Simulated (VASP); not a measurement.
# Ba (P6_3/mmc) in VASP: notebook

Ba is run at these levels: PBE; tasks: single point, relaxation of shape and atoms at fixed volume.

Program: VASP 6.6.1. These are calculated values, not measurements. Logs are shortened: lines on timing, memory, paths and dates and some standing lists are left out, and cuts for length are marked.

## 1. The cell of the first run

Symmetry: P6_3/mmc, No. 194, hexagonal system. Conventional cell: a = 4.481 Å, b = 4.481 Å, c = 14.697 Å, α = 90.00°, β = 90.00°, γ = 120.00°. Within 5.9 Å of Ba (site symmetry -3m) lie 12 Ba at 4.48 to 4.49 Å. Within 5.9 Å of Ba (site symmetry -6m2) lie 12 Ba at 4.48 to 4.49 Å.

This isn't the form of Ba at room conditions, which is bcc.

## 2. Single point, PBE (63.89 Å³/atom)

Contents of INCAR:

```
SYSTEM = Ba
PREC     = Accurate       ! precision mode
ENCUT    = 520            ! plane-wave cutoff, eV
EDIFF    = 1E-6           ! SCF threshold, eV
ISMEAR   = -1             ! smearing method
SIGMA    = 0.05           ! smearing width, eV
LREAL    = .FALSE.        ! projectors in reciprocal space
LASPH    = .TRUE.         ! aspherical terms in the spheres
NELM     = 80             ! most SCF steps
ALGO     = Normal         ! electronic algorithm
ISIF     = 2              ! what is computed and relaxed
LWAVE    = .FALSE.        ! write WAVECAR
LCHARG   = .TRUE.         ! write CHGCAR
GGA      = PE             ! functional
LELF     = .TRUE.         ! ELF
LVHAR    = .TRUE.       
NBANDS   = 28             ! bands
```

Contents of KPOINTS:

```
regular mesh
0
G
  6 6 4
  0 0 0
```

Contents of POSCAR:

```
Ba
1.0
    4.4809890528      0.0000000000      0.0000000000
   -2.2404945264      3.8806503538      0.0000000000
    0.0000000000      0.0000000000     14.6966590892
Ba
4
Direct
    0.0000000000      0.0000000000      0.0000000000
    0.0000000000      0.0000000000      0.5000000000
    0.3333333333      0.6666666667      0.2500000000
    0.6666666667      0.3333333333      0.7500000000
```

Potentials or basis: VASP PAW PBE potentials, release 64 (Ba_sv).

On the command line:

```
$ cat potpaw_PBE.64/Ba_sv/POTCAR > POTCAR
$ mpirun -np 1 vasp_std > vasp.out
```

OUTCAR:

```text
SYSTEM = Ba
   PREC = Accurate
   ENCUT = 520
   EDIFF = 1E-6
   ISMEAR = -1
   LREAL = .FALSE.
   LASPH = .TRUE.
   NELM = 80
   ISIF = 2
   GGA = PE

 ion  position               nearest neighbor table
   1  0.000  0.000  0.000-   3 4.49   4 4.49   3 4.49   4 4.49   4 4.49   3 4.49
   2  0.000  0.000  0.500-   3 4.49   4 4.49   3 4.49   4 4.49   4 4.49   3 4.49
   3  0.333  0.667  0.250-   1 4.49   2 4.49   1 4.49   2 4.49   1 4.49   2 4.49
   4  0.667  0.333  0.750-   1 4.49   2 4.49   1 4.49   2 4.49   1 4.49   2 4.49

  LATTYP: Found a hexagonal cell.
 ALAT       =     4.4809890528
 C/A-ratio  =     3.2797801816

  Lattice vectors:

 A1 = (   4.4809890528,   0.0000000000,   0.0000000000)
 A2 = (  -2.2404945264,   3.8806503538,   0.0000000000)
 A3 = (   0.0000000000,   0.0000000000,  14.6966590892)

Analysis of symmetry for initial positions (statically):
=====================================================================
 Subroutine PRICEL returns:
 Original cell was already a primitive cell.

 Routine SETGRP: Setting up the symmetry group for a
 hexagonal supercell.

 Subroutine GETGRP returns: Found 24 space group operations
 (whereof 12 operations were pure point group operations)
 out of a pool of 24 trial point group operations.

The static configuration has the point symmetry D_3d.
 The point group associated with its full space group is D_6h.

Analysis of symmetry for dynamics (positions and initial velocities):
=====================================================================
 Subroutine PRICEL returns:
 Original cell was already a primitive cell.

 Routine SETGRP: Setting up the symmetry group for a
 hexagonal supercell.

 Subroutine GETGRP returns: Found 24 space group operations
 (whereof 12 operations were pure point group operations)
 out of a pool of 24 trial point group operations.

The dynamic configuration has the point symmetry D_3d.
 The point group associated with its full space group is D_6h.

 Subroutine INISYM returns: Found 24 space group operations
 (whereof 12 operations are pure point group operations),
 and found     1 'primitive' translations

----------------------------------------------------------------------------------------

                                     Primitive cell

  volume of cell :     255.5624

  direct lattice vectors                    reciprocal lattice vectors
     4.480989053  0.000000000  0.000000000     0.223165017  0.128844383  0.000000000
[... 86 lines left out ...]
   EDIFF  = 0.1E-05   stopping-criterion for ELM
   LREAL  =      F    real-space projection
   EDIFFG = 0.1E-04   stopping-criterion for IOM
   NSW    =      0    number of steps for IOM
   IBRION =     -1    ionic relax: 0-MD 1-quasi-New 2-CG
   NFREE  =      0    steps in history (QN), initial steepest desc. (CG)
   ISIF   =      2    stress and relaxation
   ISYM   =      2    0-nonsym 1-usesym 2-fastsym
   POTIM  = 0.5000    time-step for ionic-motion
   TEBEG  =    0.0;   TEEND  =   0.0 temperature during run
   PSTRESS=    0.0 pullay stress
   NELECT =      40.0000    total number of electrons
   NUPDOWN=      -1.0000    fix difference up-down
   EMIN   =  10.00;   EMAX   =-10.00  energy-range for DOS
   EFERMI =   0.00;   METHOD = LEGACY
   ISMEAR =    -1;   SIGMA  =   0.05  broadening in eV -4-tet -1-fermi 0-gaus
   EFERMI_NEDOS =   21; number of points for ismear=-14 and -15
   IALGO  =     38    algorithm
   IMIX   =      4    mixing-type and parameters
     AMIX     =   0.40;   BMIX     =  1.00
     AMIX_MAG =   1.60;   BMIX_MAG =  1.00
  volume/ion in A,a.u.               =      63.89       431.16
  Fermi-wavevector in a.u.,A,eV,Ry     =   0.882258  1.667227 10.590502  0.778380
  Thomas-Fermi vector in A             =   2.002866
   LORBIT       =      0    0 simple, 1 ext, 2 COOP (PROOUT), +10 PAW based schemes
   GGA     = PE    functional components
   LHFCALC =     F    Hartree Fock is set to
   AEXX    =    0.0000 exact exchange contribution
   IVDW    =     0    specifies the selected vdW correction
   LEPSILON=     F    determine dielectric tensor
   LRPA    =     F    only Hartree local field effects (RPA)
 non-spin polarized calculation
  energy-cutoff  :      520.00
  volume of cell :      255.56
 maximum number of plane-waves:      6930
 NGX is ok and might be reduce to    36

 number of electron      40.0000001 magnetization

 Free energy of the ion-electron system (eV)
  ---------------------------------------------------
  ext. energy  EPLUGINS =         0.00000000
  ---------------------------------------------------
  free energy    TOTEN  =        -7.56938414 eV

  energy without entropy =       -7.49580845  energy(sigma->0) =       -7.53259629

 E-fermi :   1.6793     XC(G=0):  -7.3624

 val. band max:        1.6568751411   @ k =   0.3333   0.3333   0.2500
 cond. band min:       1.6944020383   @ k =   0.3333   0.3333   0.0000
 fundamental gap:      0.0375268972
 Fermi energy:         1.6793177438

 k-point     1 :       0.0000    0.0000    0.0000
  band No.  band energies     occupation
      1     -27.2840      2.00000
      2     -27.2659      2.00000
      3     -27.2652      2.00000
      4     -27.2470      2.00000
      5     -12.6836      2.00000
      6     -12.4743      2.00000
[... 640 lines left out ...]
     27       2.6021      0.00000
     28       2.6021      0.00000

------------------------ aborting loop because EDIFF is reached ----------------------------------------

  FORCE on cell =-STRESS in cart. coord.  units (eV):
  Direction    XX          YY          ZZ          XY          YZ          ZX
  --------------------------------------------------------------------------------------
  -------------------------------------------------------------------------------------
  Total        0.0754727      0.0754727      0.0871112     -0.0000000      0.0000000      0.0000000
  in kB        0.4731550      0.4731550      0.5461192     -0.0000000      0.0000000      0.0000000
  external PRESSURE =       0.4974764 kB  Pullay stress =       0.0000000 kB

 VOLUME and BASIS-vectors are now :
 -----------------------------------------------------------------------------
  energy-cutoff  :      520.00
  volume of cell :      255.56
      direct lattice vectors                 reciprocal lattice vectors
     4.480989053  0.000000000  0.000000000     0.223165017  0.128844383  0.000000000
    -2.240494526  3.880650354  0.000000000     0.000000000  0.257688766  0.000000000
     0.000000000  0.000000000 14.696659089     0.000000000  0.000000000  0.068042675

 POSITION                                       TOTAL-FORCE (eV/Angst)
 -----------------------------------------------------------------------------------
      0.00000      0.00000      0.00000        -0.000000      0.000000      0.000000
      0.00000      0.00000      7.34833        -0.000000      0.000000      0.000000
     -0.00000      2.58710      3.67416         0.000000      0.000000     -0.000000
      2.24049      1.29355     11.02249        -0.000000     -0.000000      0.000000
 -----------------------------------------------------------------------------------
    total drift:                               -0.000000      0.000000      0.000000

  FREE ENERGIE OF THE ION-ELECTRON SYSTEM (eV)
  ---------------------------------------------------
  free  energy   TOTEN  =        -7.5693841351 eV

  energy  without entropy=       -7.4958084533  energy(sigma->0) =       -7.53259629
```

OSZICAR:

```text
N       E                     dE             d eps       ncg     rms          rms(c)
DAV:   1     0.322128980527E+03    0.32213E+03   -0.15996E+04  1176   0.117E+03
DAV:   2     0.188801848157E+02   -0.30325E+03   -0.29790E+03  1704   0.231E+02
DAV:   3    -0.654870382266E+01   -0.25429E+02   -0.25120E+02  1660   0.692E+01
DAV:   4    -0.755969241219E+01   -0.10110E+01   -0.10021E+01  1808   0.115E+01
DAV:   5    -0.757792492876E+01   -0.18233E-01   -0.18193E-01  1584   0.157E+00    0.320E+00
DAV:   6    -0.757183598602E+01    0.60889E-02   -0.17302E-02  1640   0.872E-01    0.190E+00
DAV:   7    -0.756898089574E+01    0.28551E-02   -0.20594E-02  1376   0.128E+00    0.902E-02
DAV:   8    -0.756928296108E+01   -0.30207E-03   -0.93071E-04  1760   0.123E-01    0.543E-02
DAV:   9    -0.756937822069E+01   -0.95260E-04   -0.63153E-05  1380   0.419E-02    0.121E-02
DAV:  10    -0.756938346357E+01   -0.52429E-05   -0.98301E-06  1608   0.190E-02    0.727E-03
DAV:  11    -0.756938413507E+01   -0.67150E-06   -0.19449E-06   884   0.945E-03
   1 F= -.75693841E+01 E0= -.75325963E+01  d E =-.735757E-01
```

Run time: 98 s. Hardware: 1 thread of Intel Xeon Platinum 8375C at 2.90GHz (Ice Lake), shared host; peak memory 0.4 GiB.

What came out:

```yaml
Free_energy: -7.5694 eV
Pressure: 0.0 GPa
Band_gap_on_the_k_mesh: zero (bands 20 and 21 overlap by 0.13 eV)
```

Caveat: spin-orbit coupling is left out, which moves the levels of the heavy elements.

[end of part 1 of 2]

The gap in the log of VASP goes by the Fermi energy; the results here count the filled bands.